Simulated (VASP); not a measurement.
Write the native input for VASP 6.6.1 that does the following.

```yaml
Task: single point
Functional: LDA
Potentials_or_basis: VASP PAW LDA potentials, release 64 (Li_sv, Tc_pv, O)
Cutoff: 750 eV
k_mesh: 6 × 6 × 6
Occupations: fermi-dirac, width 0.1 eV
Spin: no spin polarisation
Dipole_correction: no
Further_INCAR_settings: ALGO = Normal; EDIFF = 1e-06; NBANDS = 25
```

The structure of LiTcO3 lies in POSCAR:

```
LiTcO3
1.0
    3.7751789047      0.0000000000      0.0000000000
    0.0000000000      3.7751789047      0.0000000000
    0.0000000000      0.0000000000      3.7751789047
Li Tc O
1 1 3
Direct
    0.0000000000      0.0000000000      0.0000000000
    0.5000000000      0.5000000000      0.5000000000
    0.5000000000      0.5000000000      0.0000000000
    0.5000000000      0.0000000000      0.5000000000
    0.0000000000      0.5000000000      0.5000000000
```

The input as run:

INCAR

```
PREC = Accurate ; ENCUT = 750
EDIFF = 1E-6 ; ISMEAR = -1
SIGMA = 0.1 ; LREAL = False
LASPH = True ; NELM = 120
ALGO = Normal ; ISIF = 2
LWAVE = False ; LCHARG = False
GGA = CA ; NBANDS = 25
GGA_COMPAT = False
```

KPOINTS

```
Automatic mesh
0
Gamma
  6 6 6
```

Potentials or basis: VASP PAW LDA potentials, release 64 (Li_sv, Tc_pv, O).

The run is started by

```sh
$ cat potpaw_LDA.64/Li_sv/POTCAR potpaw_LDA.64/Tc_pv/POTCAR potpaw_LDA.64/O/POTCAR > POTCAR
$ mpirun -np 1 vasp_std > vasp.out
```

It gave:

```
Pressure               : -1.9 GPa
Band gap on the k mesh : zero (bands 17 and 18 overlap by 4.12 eV)
```

Run time: 32 s on 1 thread of Intel(R) Xeon(R) Processor (Emerald Rapids) (shared host), peak memory 0.2 GiB.
